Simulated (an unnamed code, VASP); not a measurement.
# Be: VASP beside the unnamed code

```
Be
1.0
     2.22370    0.00000    0.00000
    -1.11185    1.92578    0.00000
     0.00000    0.00000    3.47363
Be
2
Direct
  0.33333 0.66667 0.25000
  0.66667 0.33333 0.75000
```

Alike in both runs: functional PBE; dispersion D3(BJ); k mesh 9 × 9 × 6; occupations gaussian, width 0.1 eV; no spin polarisation.

The unnamed code relaxed the structure, and its values are those at the end. VASP's run is a single point on that final structure, the one shown.

|  | VASP | unnamed code |
| --- | --- | --- |
| version | VASP 6.6.1 | unnamed code |
| potentials or method | VASP PAW PBE potentials, release 64 (Be) | scalar-relativistic, plane waves, PAW |
| plane-wave cutoff (eV) | 600 | 420 |
| valence electrons in the cell | 4 | 4 |

The unnamed code gave:

| Quantity | Value |
| --- | --- |
| gap on the k mesh at the Fermi level (eV) | none |
| pressure (GPa) | 0.0 |

Problem. Which values does VASP return?

Solution. gap on the k mesh at the Fermi level (eV): none; pressure (GPa): 0.2.

A gap of «none» marks a metal or a gap that the smearing closes.

The k mesh is coarse, so the values compare programs but aren't converged.

How long it took:

|  | VASP | unnamed code |
| --- | --- | --- |
| wall time | not given | 1.3 s |
| run on | 1 core | 2 threads |
| processor | Intel Xeon Platinum 8375C (Ice Lake) | Intel Xeon Platinum 8375C (Ice Lake) |
| launch command | `mpirun -np 1 vasp_std > vasp.out` | `dft run input.yaml --threads 2 --pin off --max-ram 5120MiB --backend cpu --events-out ev --progress --plain --runs-dir out` |

Each run was timed once on a host shared with other jobs, which can slow it. The unnamed code's time covers its whole relaxation, of 5 steps. The unnamed code was a development build. These times show the scale of the cost.
